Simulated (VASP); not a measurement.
Runs of VASP 6.6.1 on TeF. The structure is that of space group Fm-3m (No. 225), or close to it. The cells are those of the table. The cell was generated, and may not be a known phase.

```tsv
task	cell	k mesh	cutoff (eV)	gap on the mesh (eV)	pressure (GPa)	relaxed volume (Å³/atom)
single point	a = 3.882 Å, angles 60.0°, 2 atoms	18 × 18 × 18	520	none	(b)	-
relaxation of cell and atoms	relaxed from a = 4.252 Å, angles 60.0°, 2 atoms	6 × 6 × 6	600	none	0.0	20.60
single point	a = 3.894 Å, angles 60.0°, 2 atoms	6 × 6 × 6	520	none	(a)	-
single point	a = 4.252 Å, angles 60.0°, 2 atoms	6 × 6 × 6	520	none	-7.5	-
relaxation of cell and atoms	relaxed from a = 3.894 Å, angles 60.0°, 2 atoms	18 × 18 × 18	600	none	-0.1	20.56
```

Alike in all rows: level PBE; potentials or basis VASP PAW PBE potentials, release 64 (Te, F); no spin polarisation; smearing gaussian 0.1 eV.

**Question.** Estimate the missing entries.

**Answer.** (a) -0.6; (b) -0.2.

Caveats: spin-orbit coupling is left out, which moves the levels of the heavy elements; an odd number of electrons without spin polarisation forces a metal; a magnetic or distorted state may lie lower; the volume moved by over 15 % at a fixed basis, so the end points are rough (at least some runs); the cell stands under tension (at least some runs).

A k mesh can miss the band edges, and the runs leave out spin-orbit coupling on Te.

A gap of «none» marks levels without a gap at the run's occupations.

Wall time of the runs with 2 atoms in the input: PBE single point (3 runs), 24 s to 2.9 min each; PBE cell relaxation (2 runs), 62 s to 2.3 min each. They ran on one MPI rank of Intel Xeon Platinum 8488C (Sapphire Rapids). Launch command: `mpirun -np 1 vasp_std > vasp.out`. This isn't a like-for-like benchmark. The hosts were shared with other jobs.
